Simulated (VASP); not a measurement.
# BaZrO3 (Pm-3m) in VASP: single point with PBE

Aim: the single point of BaZrO3 with PBE.

All numbers are computed with VASP 6.6.1; they aren't measurements. Logs are shortened: lines on timing, memory, paths and dates and some standing lists are left out, and cuts for length are marked.

## (1) The cell of the first run

Symmetry: Pm-3m, No. 221, cubic system. The conventional cell has a = 4.227 Å, b = 4.227 Å, c = 4.227 Å, α = 90.00°, β = 90.00°, γ = 90.00°. Ba (site symmetry m-3m) has 12 O at 2.99 Å and 8 Zr at 3.66 Å within 3.9 Å. Within 2.8 Å of Zr (site symmetry m-3m) lie 6 O at 2.11 Å. O (site symmetry 4/mmm) has 2 Zr at 2.11 Å within 2.8 Å.

## (2) Single point, PBE

Contents of INCAR:

```
ALGO = Normal ; EDIFF = 1E-6
ENCUT = 600 ; GGA = PE
GGA_COMPAT = False ; ISIF = 2
ISMEAR = 0 ; LASPH = True
LCHARG = False ; LREAL = False
LWAVE = False ; NBANDS = 28
NELM = 120 ; PREC = Accurate
SIGMA = 0.02
```

Contents of KPOINTS:

```
k-points
0
Gamma
  6 6 6
```

Contents of POSCAR:

```
BaZrO3
1.0
    4.2272124982      0.0000000000      0.0000000000
    0.0000000000      4.2272124982      0.0000000000
    0.0000000000      0.0000000000      4.2272124982
Ba Zr O
1 1 3
Direct
    0.0000000000      0.0000000000      0.0000000000
    0.5000000000      0.5000000000      0.5000000000
    0.5000000000      0.5000000000      0.0000000000
    0.0000000000      0.5000000000      0.5000000000
    0.5000000000      0.0000000000      0.5000000000
```

Potentials or basis: VASP PAW PBE potentials, release 64 (Ba_sv, Zr_sv, O).

On the command line:

```sh
$ cat potpaw_PBE.64/Ba_sv/POTCAR potpaw_PBE.64/Zr_sv/POTCAR potpaw_PBE.64/O/POTCAR > POTCAR
$ mpirun -np 1 vasp_std > vasp.out
```

OUTCAR:

```text
EDIFF = 1E-6
   ENCUT = 600
   GGA = PE
   ISIF = 2
   ISMEAR = 0
   LASPH = True
   LREAL = False
   NELM = 120
   PREC = Accurate

 ion  position               nearest neighbor table
   1  0.000  0.000  0.000-   3 2.99   4 2.99   5 2.99   4 2.99   5 2.99   3 2.99   4 2.99   4 2.99
                             3 2.99   5 2.99   5 2.99   3 2.99   2 3.66   2 3.66   2 3.66   2 3.66
   2  0.500  0.500  0.500-   3 2.11   4 2.11   5 2.11   3 2.11   5 2.11   4 2.11   1 3.66   1 3.66
                             1 3.66   1 3.66   1 3.66   1 3.66   1 3.66   1 3.66
   3  0.500  0.500  0.000-   2 2.11   2 2.11   1 2.99   1 2.99   1 2.99   1 2.99
   4  0.000  0.500  0.500-   2 2.11   2 2.11   1 2.99   1 2.99   1 2.99   1 2.99
   5  0.500  0.000  0.500-   2 2.11   2 2.11   1 2.99   1 2.99   1 2.99   1 2.99

  LATTYP: Found a simple cubic cell.
 ALAT       =     4.2272124982

  Lattice vectors:

 A1 = (   4.2272124982,   0.0000000000,   0.0000000000)
 A2 = (   0.0000000000,   4.2272124982,   0.0000000000)
 A3 = (   0.0000000000,   0.0000000000,   4.2272124982)

Analysis of symmetry for initial positions (statically):
=====================================================================
 Subroutine PRICEL returns:
 Original cell was already a primitive cell.

 Routine SETGRP: Setting up the symmetry group for a
 simple cubic supercell.

 Subroutine GETGRP returns: Found 48 space group operations
 (whereof 48 operations were pure point group operations)
 out of a pool of 48 trial point group operations.

The static configuration has the point symmetry O_h .

Analysis of symmetry for dynamics (positions and initial velocities):
=====================================================================
 Subroutine PRICEL returns:
 Original cell was already a primitive cell.

 Routine SETGRP: Setting up the symmetry group for a
 simple cubic supercell.

 Subroutine GETGRP returns: Found 48 space group operations
 (whereof 48 operations were pure point group operations)
 out of a pool of 48 trial point group operations.

The dynamic configuration has the point symmetry O_h .

 Subroutine INISYM returns: Found 48 space group operations
 (whereof 48 operations are pure point group operations),
 and found     1 'primitive' translations

----------------------------------------------------------------------------------------

                                     Primitive cell

  volume of cell :      75.5374

  direct lattice vectors                    reciprocal lattice vectors
     4.227212498  0.000000000  0.000000000     0.236562510  0.000000000  0.000000000
     0.000000000  4.227212498  0.000000000     0.000000000  0.236562510  0.000000000
     0.000000000  0.000000000  4.227212498     0.000000000  0.000000000  0.236562510

  length of vectors
     4.227212498  4.227212498  4.227212498     0.236562510  0.236562510  0.236562510

  position of ions in fractional coordinates (direct lattice)
     0.000000000  0.000000000  0.000000000
     0.500000000  0.500000000  0.500000000
     0.500000000  0.500000000  0.000000000
     0.000000000  0.500000000  0.500000000
     0.500000000  0.000000000  0.500000000

  ion indices of the primitive-cell ions
   primitive index   ion index
                 1           1
                 2           2
                 3           3
                 4           4
                 5           5

----------------------------------------------------------------------------------------

 KPOINTS: k-points

Automatic generation of k-mesh.
 Grid dimensions read from file:
 generate k-points for:    6    6    6

 Generating k-lattice:

  Cartesian coordinates                     Fractional coordinates (reciprocal lattice)
     0.039427085  0.000000000  0.000000000     0.166666667  0.000000000  0.000000000
     0.000000000  0.039427085  0.000000000     0.000000000  0.166666667  0.000000000
     0.000000000  0.000000000  0.039427085     0.000000000  0.000000000  0.166666667

  Length of vectors
     0.039427085  0.039427085  0.039427085

  Shift w.r.t. Gamma in fractional coordinates (k-lattice)
     0.000000000  0.000000000  0.000000000

 Subroutine IBZKPT returns following result:
 ===========================================

 Found     20 irreducible k-points:

 Following reciprocal coordinates:
            Coordinates               Weight
  0.000000  0.000000  0.000000      1.000000
  0.166667  0.000000  0.000000      6.000000
  0.333333  0.000000  0.000000      6.000000
  0.500000  0.000000  0.000000      3.000000
  0.166667  0.166667  0.000000     12.000000
  0.333333  0.166667  0.000000     24.000000
[... 12 lines left out ...]
  0.500000  0.500000  0.333333      6.000000
  0.500000  0.500000  0.500000      1.000000
   k-points           NKPTS =     20   k-points in BZ     NKDIM =     20   number of bands    NBANDS=     28
   number of dos      NEDOS =    301   number of ions     NIONS =      5
   total plane-waves  NPLWV =  46656
   dimension x,y,z NGX =    36 NGY =   36 NGZ =   36
   dimension x,y,z NGXF=    72 NGYF=   72 NGZF=   72
   ions per type =               1   1   3
   NGX,Y,Z   is equivalent  to a cutoff of  14.16, 14.16, 14.16 a.u.
   NGXF,Y,Z  is equivalent  to a cutoff of  28.32, 28.32, 28.32 a.u.
 SYSTEM =  unknown system
   PREC   = accura    normal or accurate (medium, high low for compatibility)
   ISTART =      0    job   : 0-new  1-cont  2-samecut
   ICHARG =      2    charge: 1-file 2-atom 10-const
   ISPIN  =      1    spin polarized calculation?
   LNONCOLLINEAR =      F non collinear calculations
   LSORBIT =      F    spin-orbit coupling
   LASPH  =      T    aspherical Exc in radial PAW
   ENCUT  =  600.0 eV  44.10 Ry    6.64 a.u.   8.44  8.44  8.44*2*pi/ulx,y,z
   NELM   =    120;   NELMIN=  2; NELMDL= -5     # of ELM steps
   EDIFF  = 0.1E-05   stopping-criterion for ELM
   LREAL  =      F    real-space projection
   EDIFFG = 0.1E-04   stopping-criterion for IOM
   NSW    =      0    number of steps for IOM
   IBRION =     -1    ionic relax: 0-MD 1-quasi-New 2-CG
   NFREE  =      0    steps in history (QN), initial steepest desc. (CG)
   ISIF   =      2    stress and relaxation
   ISYM   =      2    0-nonsym 1-usesym 2-fastsym
   POTIM  = 0.5000    time-step for ionic-motion
   TEBEG  =    0.0;   TEEND  =   0.0 temperature during run
   PSTRESS=    0.0 pullay stress
   NELECT =      40.0000    total number of electrons
   NUPDOWN=      -1.0000    fix difference up-down
   EMIN   =  10.00;   EMAX   =-10.00  energy-range for DOS
   EFERMI =   0.00;   METHOD = LEGACY
   ISMEAR =     0;   SIGMA  =   0.02  broadening in eV -4-tet -1-fermi 0-gaus
   EFERMI_NEDOS =   21; number of points for ismear=-14 and -15
   IALGO  =     38    algorithm
   IMIX   =      4    mixing-type and parameters
     AMIX     =   0.40;   BMIX     =  1.00
     AMIX_MAG =   1.60;   BMIX_MAG =  1.00
  volume/ion in A,a.u.               =      15.11       101.95
  Fermi-wavevector in a.u.,A,eV,Ry     =   1.324466  2.502877 23.867471  1.754210
  Thomas-Fermi vector in A             =   2.453998
   LORBIT       =      0    0 simple, 1 ext, 2 COOP (PROOUT), +10 PAW based schemes
   GGA     = PE    functional components
   LHFCALC =     F    Hartree Fock is set to
   AEXX    =    0.0000 exact exchange contribution
   IVDW    =     0    specifies the selected vdW correction
   LEPSILON=     F    determine dielectric tensor
   LRPA    =     F    only Hartree local field effects (RPA)
 non-spin polarized calculation
 Gauss-broadening in eV      SIGMA  =   0.02
  energy-cutoff  :      600.00
  volume of cell :       75.54
 maximum number of plane-waves:      2560
 NGX is ok and might be reduce to    36
   NGX = 17   NGY = 17   NGZ = 17

 number of electron      40.0000022 magnetization

 Free energy of the ion-electron system (eV)
  ---------------------------------------------------
  ext. energy  EPLUGINS =         0.00000000
  ---------------------------------------------------
  free energy    TOTEN  =       -41.73101570 eV

  energy without entropy =      -41.73101570  energy(sigma->0) =      -41.73101570

 E-fermi :   3.7982     XC(G=0): -10.6424

 val. band max:        3.6073432474   @ k =   0.5000   0.5000   0.5000
 cond. band min:       6.7405379519   @ k =   0.0000   0.0000   0.0000
 fundamental gap:      3.1331947044
 Fermi energy:         3.7981973767

 k-point     1 :       0.0000    0.0000    0.0000
  band No.  band energies     occupation
      1     -43.5717      2.00000
      2     -21.7869      2.00000
      3     -21.6991      2.00000
      4     -21.6991      2.00000
      5     -21.6991      2.00000
      6     -12.7192      2.00000
[... 20 lines left out ...]
     27      10.7869      0.00000
     28      10.7869      0.00000

 k-point     2 :       0.1667    0.0000    0.0000
  band No.  band energies     occupation
      1     -43.5710      2.00000
      2     -21.8704      2.00000
      3     -21.6976      2.00000
      4     -21.6976      2.00000
      5     -21.6585      2.00000
      6     -12.7189      2.00000
[... 20 lines left out ...]
     27      10.7874      0.00000
     28      11.6178      0.00000

 k-point     3 :       0.3333    0.0000    0.0000
  band No.  band energies     occupation
      1     -43.5696      2.00000
      2     -21.9937      2.00000
      3     -21.6946      2.00000
      4     -21.6946      2.00000
      5     -21.6170      2.00000
      6     -12.8078      2.00000
[... 20 lines left out ...]
     27      11.0938      0.00000
     28      11.1894      0.00000

 k-point     4 :       0.5000    0.0000    0.0000
  band No.  band energies     occupation
      1     -43.5688      2.00000
      2     -22.0490      2.00000
      3     -21.6931      2.00000
      4     -21.6931      2.00000
      5     -21.6006      2.00000
      6     -12.8605      2.00000
[... 454 lines left out ...]
     27      11.7146      0.00000
     28      12.3849      0.00000

 k-point    19 :       0.5000    0.5000    0.3333
  band No.  band energies     occupation
      1     -43.5639      2.00000
      2     -21.9070      2.00000
      3     -21.9070      2.00000
      4     -21.8526      2.00000
      5     -21.6810      2.00000
      6     -11.8369      2.00000
[... 20 lines left out ...]
     27      11.9691      0.00000
     28      12.7003      0.00000

 k-point    20 :       0.5000    0.5000    0.5000
  band No.  band energies     occupation
      1     -43.5632      2.00000
      2     -21.9050      2.00000
      3     -21.9050      2.00000
      4     -21.9050      2.00000
      5     -21.6729      2.00000
      6     -11.5784      2.00000
[... 20 lines left out ...]
     27      12.5844      0.00000
     28      12.5844      0.00000

------------------------ aborting loop because EDIFF is reached ----------------------------------------

  FORCE on cell =-STRESS in cart. coord.  units (eV):
  Direction    XX          YY          ZZ          XY          YZ          ZX
  --------------------------------------------------------------------------------------
  -------------------------------------------------------------------------------------
  Total        0.3711381      0.3711381      0.3711381     -0.0000000     -0.0000000      0.0000000
  in kB        7.8719772      7.8719772      7.8719772     -0.0000000     -0.0000000      0.0000000
  external PRESSURE =       7.8719772 kB  Pullay stress =       0.0000000 kB

 VOLUME and BASIS-vectors are now :
 -----------------------------------------------------------------------------
  energy-cutoff  :      600.00
  volume of cell :       75.54
      direct lattice vectors                 reciprocal lattice vectors
     4.227212498  0.000000000  0.000000000     0.236562510  0.000000000  0.000000000
     0.000000000  4.227212498  0.000000000     0.000000000  0.236562510  0.000000000
     0.000000000  0.000000000  4.227212498     0.000000000  0.000000000  0.236562510

 POSITION                                       TOTAL-FORCE (eV/Angst)
 -----------------------------------------------------------------------------------
      0.00000      0.00000      0.00000         0.000000      0.000000      0.000000
      2.11361      2.11361      2.11361         0.000000      0.000000      0.000000
      2.11361      2.11361      0.00000         0.000000      0.000000      0.000000
      0.00000      2.11361      2.11361         0.000000      0.000000      0.000000
      2.11361      0.00000      2.11361         0.000000      0.000000      0.000000
 -----------------------------------------------------------------------------------
    total drift:                                0.000000      0.000000      0.000000

  FREE ENERGIE OF THE ION-ELECTRON SYSTEM (eV)
  ---------------------------------------------------
  free  energy   TOTEN  =       -41.7310157001 eV

  energy  without entropy=      -41.7310157001  energy(sigma->0) =      -41.73101570
```

It used 51 s of CPU time on 1 thread of Intel Xeon 8481C, with other jobs on the host.

What came out:

| Item | Value |
| --- | --- |
| Free energy | -41.7310 eV |
| Pressure | 0.8 GPa |
| Band gap on the k mesh | 3.13 eV (least direct gap 3.38 eV) |

Caveat: spin-orbit coupling is left out, which moves the levels of the heavy elements.
